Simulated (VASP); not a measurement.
# Cd2S (Cm) in VASP: single point with PBEsol

Aim: the single point of Cd2S with PBEsol.

Everything below comes from runs of VASP 6.6.1. Logs are shortened: lines on timing, memory, paths and dates and some standing lists are left out, and cuts for length are marked.

## 1. The cell of the first run

Symmetry: Cm, No. 8, monoclinic system. Conventional cell: a = 7.284 Å, b = 3.721 Å, c = 5.864 Å, α = 90.00°, β = 97.68°, γ = 90.00°. Within 3.4 Å of Cd (site symmetry m) lie 3 S at 2.61 to 2.77 Å and 3 Cd at 2.93 to 3.11 Å. Cd (site symmetry m) has 2 S at 2.51 to 3.37 Å and 3 Cd at 2.93 to 3.11 Å within 3.4 Å. Within 3.4 Å of S (site symmetry m) lie 5 Cd at 2.51 to 3.37 Å.

## 2. Single point, PBEsol (strained and its atoms moved)

INCAR

```
SYSTEM = Cd2S
PREC     = Accurate       ! precision mode
ENCUT    = 520            ! plane-wave cutoff, eV
EDIFF    = 1E-7           ! SCF threshold, eV
ISMEAR   = 0              ! smearing method
SIGMA    = 0.05           ! smearing width, eV
LREAL    = .FALSE.        ! projectors in reciprocal space
LASPH    = .TRUE.         ! aspherical terms in the spheres
NELM     = 80             ! most SCF steps
ALGO     = Normal         ! electronic algorithm
ISIF     = 2              ! what is computed and relaxed
LWAVE    = .FALSE.        ! write WAVECAR
LCHARG   = .TRUE.         ! write CHGCAR
GGA      = PS             ! functional
LELF     = .TRUE.         ! ELF
LVHAR    = .TRUE.       
NBANDS   = 22             ! bands
```

KPOINTS

```
regular mesh
0
G
  12 12 6
  0 0 0
```

POSCAR

```
Cd2S
1.0
    4.0775874804     -0.2061380959      0.2377602029
   -2.2173145680      3.4282511101     -0.2377567157
    0.3485515200     -0.2012304109      5.8499725278
Cd S
2 1
Direct
    0.6572957839      0.3427042161      0.5894549869
    0.3249492825      0.6750507175      0.9326409927
    0.3510882637      0.6489117363      0.3550610204
```

Potentials or basis: VASP PAW PBE potentials, release 64 (Cd, S).

Started as:

```console
> cat potpaw_PBE.64/Cd/POTCAR potpaw_PBE.64/S/POTCAR > POTCAR
> mpirun -np 1 vasp_std > vasp.out
```

OUTCAR:

```text
SYSTEM = Cd2S
   PREC = Accurate
   ENCUT = 520
   EDIFF = 1E-7
   ISMEAR = 0
   LREAL = .FALSE.
   LASPH = .TRUE.
   NELM = 80
   ISIF = 2
   GGA = PS

 ion  position               nearest neighbor table
   1  0.657  0.343  0.589-   3 2.61   3 2.61   3 2.77   2 2.93   2 3.11   2 3.11
   2  0.325  0.675  0.933-   3 2.51   1 2.93   1 3.11   1 3.11
   3  0.351  0.649  0.355-   2 2.51   1 2.61   1 2.61   1 2.77

  LATTYP: Found a base centered monoclinic cell.
 ALAT       =     7.2842771117
 B/A-ratio  =     0.5107669743
 C/A-ratio  =     0.8049942034
 COS(beta)  =    -0.1336158708

  Lattice vectors:

 A1 = (  -2.2173145680,   3.4282511101,  -0.2377567157)
 A2 = (  -4.0775874804,   0.2061380959,  -0.2377602029)
 A3 = (   0.3485515200,  -0.2012304109,   5.8499725278)

Analysis of symmetry for initial positions (statically):
=====================================================================
 Subroutine PRICEL returns:
 Original cell was already a primitive cell.

 Routine SETGRP: Setting up the symmetry group for a
 base centered monoclinic supercell.

 Subroutine GETGRP returns: Found  2 space group operations
 (whereof  2 operations were pure point group operations)
 out of a pool of  4 trial point group operations.

The static configuration has the point symmetry C_1h.

Analysis of symmetry for dynamics (positions and initial velocities):
=====================================================================
 Subroutine PRICEL returns:
 Original cell was already a primitive cell.

 Routine SETGRP: Setting up the symmetry group for a
 base centered monoclinic supercell.

 Subroutine GETGRP returns: Found  2 space group operations
 (whereof  2 operations were pure point group operations)
 out of a pool of  4 trial point group operations.

The dynamic configuration has the point symmetry C_1h.

 Subroutine INISYM returns: Found  2 space group operations
 (whereof  2 operations are pure point group operations),
 and found     1 'primitive' translations

----------------------------------------------------------------------------------------

                                     Primitive cell

  volume of cell :      78.7468

  direct lattice vectors                    reciprocal lattice vectors
     4.077587480 -0.206138096  0.237760203     0.254071534  0.163668263 -0.009508077
    -2.217314568  3.428251110 -0.237756716     0.014706083  0.301864843  0.009507491
     0.348551520 -0.201230411  5.849972528    -0.009728529  0.005616538  0.171713817

  length of vectors
     4.089711786  4.089733222  5.863800851     0.302374021  0.302372361  0.172080867

  position of ions in fractional coordinates (direct lattice)
     0.657295784  0.342704216  0.589454987
     0.324949283  0.675050717  0.932640993
     0.351088264  0.648911736  0.355061020

  ion indices of the primitive-cell ions
   primitive index   ion index
                 1           1
                 2           2
                 3           3

----------------------------------------------------------------------------------------

 KPOINTS: regular mesh

Automatic generation of k-mesh.
 Grid dimensions read from file:
 generate k-points for:   12   12    6

 Generating k-lattice:

  Cartesian coordinates                     Fractional coordinates (reciprocal lattice)
     0.021172628  0.013639022 -0.000792340     0.083333333 -0.000000000  0.000000000
     0.001225507  0.025155404  0.000792291    -0.000000000  0.083333333 -0.000000000
    -0.001621422  0.000936090  0.028618969    -0.000000000  0.000000000  0.166666667

  Length of vectors
     0.025197835  0.025197697  0.028680144

  Shift w.r.t. Gamma in fractional coordinates (k-lattice)
     0.000000000  0.000000000  0.000000000

 Subroutine IBZKPT returns following result:
 ===========================================

 Found    242 irreducible k-points:

 Following reciprocal coordinates:
            Coordinates               Weight
  0.000000  0.000000  0.000000      1.000000
  0.083333 -0.000000  0.000000      4.000000
  0.166667 -0.000000 -0.000000      4.000000
  0.250000 -0.000000  0.000000      4.000000
  0.333333 -0.000000 -0.000000      4.000000
  0.416667 -0.000000  0.000000      4.000000
[... 16 lines left out ...]
  0.500000  0.166667  0.000000      4.000000
 -0.416667  0.166667  0.000000      4.000000
 [... further k-points ...]
   k-points           NKPTS =    242   k-points in BZ     NKDIM =    242   number of bands    NBANDS=     22
   number of dos      NEDOS =    301   number of ions     NIONS =      3
   total plane-waves  NPLWV =  43200
   dimension x,y,z NGX =    30 NGY =   30 NGZ =   48
   dimension x,y,z NGXF=    60 NGYF=   60 NGZF=   96
   ions per type =               2   1
   NGX,Y,Z   is equivalent  to a cutoff of  12.19, 12.19, 13.61 a.u.
   NGXF,Y,Z  is equivalent  to a cutoff of  24.39, 24.39, 27.22 a.u.
 SYSTEM =  Cd2S
   PREC   = accura    normal or accurate (medium, high low for compatibility)
   ISTART =      0    job   : 0-new  1-cont  2-samecut
   ICHARG =      2    charge: 1-file 2-atom 10-const
   ISPIN  =      1    spin polarized calculation?
   LNONCOLLINEAR =      F non collinear calculations
   LSORBIT =      F    spin-orbit coupling
   LASPH  =      T    aspherical Exc in radial PAW
   ENCUT  =  520.0 eV  38.22 Ry    6.18 a.u.   7.60  7.60 10.90*2*pi/ulx,y,z
   NELM   =     80;   NELMIN=  2; NELMDL= -5     # of ELM steps
   EDIFF  = 0.1E-06   stopping-criterion for ELM
   LREAL  =      F    real-space projection
   EDIFFG = 0.1E-05   stopping-criterion for IOM
   NSW    =      0    number of steps for IOM
   IBRION =     -1    ionic relax: 0-MD 1-quasi-New 2-CG
   NFREE  =      0    steps in history (QN), initial steepest desc. (CG)
   ISIF   =      2    stress and relaxation
   ISYM   =      2    0-nonsym 1-usesym 2-fastsym
   POTIM  = 0.5000    time-step for ionic-motion
   TEBEG  =    0.0;   TEEND  =   0.0 temperature during run
   PSTRESS=    0.0 pullay stress
   NELECT =      30.0000    total number of electrons
   NUPDOWN=      -1.0000    fix difference up-down
   EMIN   =  10.00;   EMAX   =-10.00  energy-range for DOS
   EFERMI =   0.00;   METHOD = LEGACY
   ISMEAR =     0;   SIGMA  =   0.05  broadening in eV -4-tet -1-fermi 0-gaus
   EFERMI_NEDOS =   21; number of points for ismear=-14 and -15
   IALGO  =     38    algorithm
   IMIX   =      4    mixing-type and parameters
     AMIX     =   0.40;   BMIX     =  1.00
     AMIX_MAG =   1.60;   BMIX_MAG =  1.00
  volume/ion in A,a.u.               =      26.25       177.14
  Fermi-wavevector in a.u.,A,eV,Ry     =   1.186782  2.242692 19.163139  1.408451
  Thomas-Fermi vector in A             =   2.322947
   LORBIT       =      0    0 simple, 1 ext, 2 COOP (PROOUT), +10 PAW based schemes
   GGA     = PS    functional components
   LHFCALC =     F    Hartree Fock is set to
   AEXX    =    0.0000 exact exchange contribution
   IVDW    =     0    specifies the selected vdW correction
   LEPSILON=     F    determine dielectric tensor
   LRPA    =     F    only Hartree local field effects (RPA)
 non-spin polarized calculation
 Gauss-broadening in eV      SIGMA  =   0.05
  energy-cutoff  :      520.00
  volume of cell :       78.75
 maximum number of plane-waves:      2142
   NGX = 15   NGY = 15   NGZ = 21

 number of electron      29.9999998 magnetization

 Free energy of the ion-electron system (eV)
  ---------------------------------------------------
  ext. energy  EPLUGINS =         0.00000000
  ---------------------------------------------------
  free energy    TOTEN  =        -7.12790983 eV

  energy without entropy =       -7.12730774  energy(sigma->0) =       -7.12760879

 E-fermi :   1.1489     XC(G=0):  -9.5334

 val. band max:        1.1328419739   @ k =   0.2500   0.0833   0.5000
 cond. band min:       1.1490030702   @ k =   0.3333   0.3333   0.1667
 fundamental gap:      0.0161610963
 Fermi energy:         1.1488917259

 k-point     1 :       0.0000    0.0000    0.0000
  band No.  band energies     occupation
      1     -11.2175      2.00000
      2      -7.2642      2.00000
      3      -7.0929      2.00000
      4      -7.0831      2.00000
      5      -7.0108      2.00000
      6      -7.0065      2.00000
[... 14 lines left out ...]
     21      10.1510      0.00000
     22      10.3686      0.00000

 k-point     2 :       0.0833   -0.0000    0.0000
  band No.  band energies     occupation
      1     -11.1892      2.00000
      2      -7.2606      2.00000
      3      -7.0981      2.00000
      4      -7.0778      2.00000
      5      -7.0119      2.00000
      6      -6.9807      2.00000
[... 14 lines left out ...]
     21       9.5682      0.00000
     22      10.5716      0.00000

 k-point     3 :       0.1667   -0.0000   -0.0000
  band No.  band energies     occupation
      1     -11.1111      2.00000
      2      -7.2517      2.00000
      3      -7.1186      2.00000
      4      -7.0607      2.00000
      5      -7.0019      2.00000
      6      -6.9234      2.00000
[... 14 lines left out ...]
     21       9.4065      0.00000
     22      10.6263      0.00000

 k-point     4 :       0.2500   -0.0000    0.0000
  band No.  band energies     occupation
      1     -11.0028      2.00000
      2      -7.2422      2.00000
      3      -7.1405      2.00000
      4      -7.0627      2.00000
      5      -6.9640      2.00000
      6      -6.8723      2.00000
[... 14 lines left out ...]
     21       9.4404      0.00000
     22      10.0631      0.00000

 k-point     5 :       0.3333   -0.0000   -0.0000
  band No.  band energies     occupation
      1     -10.8929      2.00000
      2      -7.2379      2.00000
      3      -7.1524      2.00000
      4      -7.0764      2.00000
      5      -6.9270      2.00000
      6      -6.8476      2.00000
[... 417 lines left out ...]
 k-point    22 :       0.4167    0.1667    0.0000
  band No.  band energies     occupation
      1     -10.7741      2.00000
      2      -7.2673      2.00000
      3      -7.0974      2.00000
      4      -7.0695      2.00000
      5      -6.9330      2.00000
      6      -6.8453      2.00000
[... 14 lines left out ...]
     21       9.4115      0.00000
     22      10.6764      0.00000

 k-point    23 :       0.5000    0.1667    0.0000
  band No.  band energies     occupation
      1     -10.8173      2.00000
      2      -7.2494      2.00000
      3      -7.1038      2.00000
      4      -7.0605      2.00000
      5      -6.9141      2.00000
      6      -6.8559      2.00000
[... 14 lines left out ...]
     21       9.5650      0.00000
     22      10.7361      0.00000

 k-point    24 :      -0.4167    0.1667    0.0000
  band No.  band energies     occupation
      1     -10.8994      2.00000
      2      -7.2286      2.00000
      3      -7.1263      2.00000
      4      -7.0363      2.00000
      5      -6.9059      2.00000
      6      -6.8803      2.00000
[... 14 lines left out ...]
     21       9.5503      0.00000
     22      10.0998      0.00000

 [... further k-points ...]

------------------------ aborting loop because EDIFF is reached ----------------------------------------

  FORCE on cell =-STRESS in cart. coord.  units (eV):
  Direction    XX          YY          ZZ          XY          YZ          ZX
  --------------------------------------------------------------------------------------
  -------------------------------------------------------------------------------------
  Total       -1.8370705     -0.9426992     -2.2310102      0.7745644      0.3665032     -0.6348030
  in kB      -37.3768977    -19.1800873    -45.3919659     15.7592300      7.4568461    -12.9156543
  external PRESSURE =     -33.9829837 kB  Pullay stress =       0.0000000 kB

 VOLUME and BASIS-vectors are now :
 -----------------------------------------------------------------------------
  energy-cutoff  :      520.00
  volume of cell :       78.75
      direct lattice vectors                 reciprocal lattice vectors
     4.077587480 -0.206138096  0.237760203     0.254071534  0.163668263 -0.009508077
    -2.217314568  3.428251110 -0.237756716     0.014706083  0.301864843  0.009507491
     0.348551520 -0.201230411  5.849972528    -0.009728529  0.005616538  0.171713817

 POSITION                                       TOTAL-FORCE (eV/Angst)
 -----------------------------------------------------------------------------------
      2.12575      0.92077      3.52309         0.042285     -0.024414     -0.510231
      0.15328      2.05958      5.37269        -0.013460      0.007772      0.109369
      0.11651      2.08081      2.00629        -0.028825      0.016643      0.400862
 -----------------------------------------------------------------------------------
    total drift:                               -0.000474      0.000122     -0.000342

  FREE ENERGIE OF THE ION-ELECTRON SYSTEM (eV)
  ---------------------------------------------------
  free  energy   TOTEN  =        -7.1279098314 eV

  energy  without entropy=       -7.1273077416  energy(sigma->0) =       -7.12760879
```

Wall time 3.6 min (1 thread of AMD EPYC 9R45 (Zen 5), shared host); peak memory 0.44 GiB.

What came out:

- Free energy: -7.1279 eV
- Pressure: -3.4 GPa
- Largest force: 0.513 eV/Å
- Band gap on the k mesh: zero (bands 15 and 16 overlap by 0.25 eV)

Forces on the atoms (eV/Å):
```
Cd   0.042 -0.024 -0.510
Cd  -0.013  0.008  0.109
S   -0.029  0.017  0.401
```

Stress tensor (GPa, compression positive):
```
-3.74  1.58 -1.29
 1.58 -1.92  0.75
-1.29  0.75 -4.54
```

Caveat: the cell differs from its parent crystal (strained and its atoms moved); the cell stands under tension; semilocal functionals underestimate gaps, and a narrow one can read as zero; the PAW data sets were made with another functional, which shifts forces and pressure a little.
